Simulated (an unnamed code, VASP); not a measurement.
**SrIrO3: VASP beside the unnamed code**

```
Sr Ir O
1.0
     3.99805    0.00000    0.00000
     0.00000    3.99805    0.00000
     0.00000    0.00000    3.99805
Sr Ir O
1 1 3
Direct
  0.00000 0.00000 0.00000
  0.50000 0.50000 0.50000
  0.50000 0.50000 0.00000
  0.50000 0.00000 0.50000
  0.00000 0.44998 0.50000
```

Alike in both runs: task single point; functional LDA; k mesh 6 × 6 × 6; occupations fermi-dirac, width 0.05 eV; no spin polarisation.

|  | VASP | unnamed code |
| --- | --- | --- |
| version | VASP 6.6.1 | unnamed code |
| potentials or method | VASP PAW LDA potentials, release 64 (Sr_sv, Ir, O), cutoff 600 eV | plane waves, PAW |
| valence electrons in the cell | 37 | 45 |

```tsv
	VASP	unnamed code	unnamed code less VASP
rms of the force components (eV/Å)	0.081	0.077	-0.0045
```

LDA's correlation is that of Perdew and Zunger in VASP and of Perdew and Wang (1992) in the unnamed code. Atom by atom the forces differ by 0.018 eV/Å (rms over components). VASP's potentials hold 37 valence electrons a cell and the unnamed code's 45, so a difference there can come from the potentials and not from the codes.

Neither program's run includes spin-orbit coupling.
